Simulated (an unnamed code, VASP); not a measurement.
**Two plane-wave programs on Mg**

```xyz
2
Lattice="3.1440 0.0000 0.0000 -1.5720 2.7228 0.0000 0.0000 0.0000 5.0591" Properties=species:S:1:pos:R:3 pbc="T T T"
Mg    0.0000    1.8152    1.2648
Mg    1.5720    0.9076    3.7943
```

Alike in both runs: functional LDA; k mesh 15 × 15 × 8; occupations fermi-dirac, width 0.15 eV; no spin polarisation.

The unnamed code relaxed the structure, and its values are those at the end. VASP's run is a single point on that final structure, the one shown.

|  | VASP | unnamed code |
| --- | --- | --- |
| version | VASP 6.6.1 | unnamed code |
| potentials or method | VASP PAW LDA potentials, release 64 (Mg), cutoff 520 eV | scalar-relativistic, plane waves, PAW |
| valence electrons in the cell | 4 | 20 |

|  | VASP | unnamed code | unnamed code less VASP |
| --- | --- | --- | --- |
| gap on the k mesh at the Fermi level (eV) | none | none | - |
| pressure (GPa) | -0.3 | 0.0 | +0.33 |

LDA's correlation is that of Perdew and Zunger in VASP and of Perdew and Wang (1992) in the unnamed code. A gap of «none» marks a metal or a gap that the smearing closes. VASP's potentials hold 4 valence electrons a cell and the unnamed code's 20, so a difference there can come from the potentials and not from the codes.

Cost of the runs:

- unnamed code: 4.8 s of wall time on 4 threads of an Arm Neoverse V1, started by `dft run input.yaml --threads 4 --pin off --max-ram 10240MiB --backend cpu --events-out ev --progress --plain --runs-dir out`.

Each time is that of a single run on a shared host, so it is rough. The unnamed code's time covers its whole relaxation, of 4 steps. The unnamed code was a development build. These times show the scale of the cost.
